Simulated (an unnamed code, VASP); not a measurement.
## Two plane-wave programs on ScAsS

```
Sc As S
1.0
     3.64254    0.00000    0.00606
     0.00000    3.96315    0.00000
    -1.63312    0.00000    8.74935
Sc As S
2 2 2
Direct
  0.89696 0.51704 0.78556
  0.10304 0.51704 0.21444
  0.33574 0.02233 0.70515
  0.66426 0.02233 0.29485
  0.00000 0.32021 0.50000
  0.50000 0.60059 0.00000
```

Change from the starting cell: the structure that the rattled cell fell into.

Alike in both runs: functional PBE; k mesh 10 × 10 × 4; occupations gaussian, width 0.1 eV; no spin polarisation.

The unnamed code relaxed the structure, and its values are those at the end. VASP's run is a single point on that final structure, the one shown.

```csv
,VASP,unnamed code
version,VASP 6.6.1,unnamed code
potentials or method,"VASP PAW PBE potentials, release 64 (Sc_sv, As, S), cutoff 520 eV","scalar-relativistic, plane waves, PAW"
valence electrons in the cell,44,64
```

|  | VASP | unnamed code | unnamed code less VASP |
| --- | --- | --- | --- |
| gap on the k mesh at the Fermi level (eV) | none | none | - |
| pressure (GPa) | 0.2 | 0.0 | -0.17 |
| rms of the force components (eV/Å) | 0.009 | 0.003 | -0.0055 |

A gap of «none» marks a metal or a gap that the smearing closes. VASP's potentials hold 44 valence electrons a cell and the unnamed code's 64, so a difference there can come from the potentials and not from the codes.

Cost of the runs:

|  | unnamed code | VASP |
| --- | --- | --- |
| wall time | 229 s | not given |
| run on | 1 thread | 1 core |
| processor | Intel Xeon at 2.5 GHz (Skylake/Cascade Lake) | virtual AMD Turin |
| launch command | `dft run input.yaml --threads 1 --pin off --max-ram 2560MiB --backend cpu --events-out ev --progress --plain --runs-dir out` | `mpirun -np 1 vasp_std > vasp.out` |

Each run was timed once on a host shared with other jobs, which can slow it. The unnamed code's time covers its whole relaxation, of 2 steps. The unnamed code was a development build. These times show the scale of the cost.
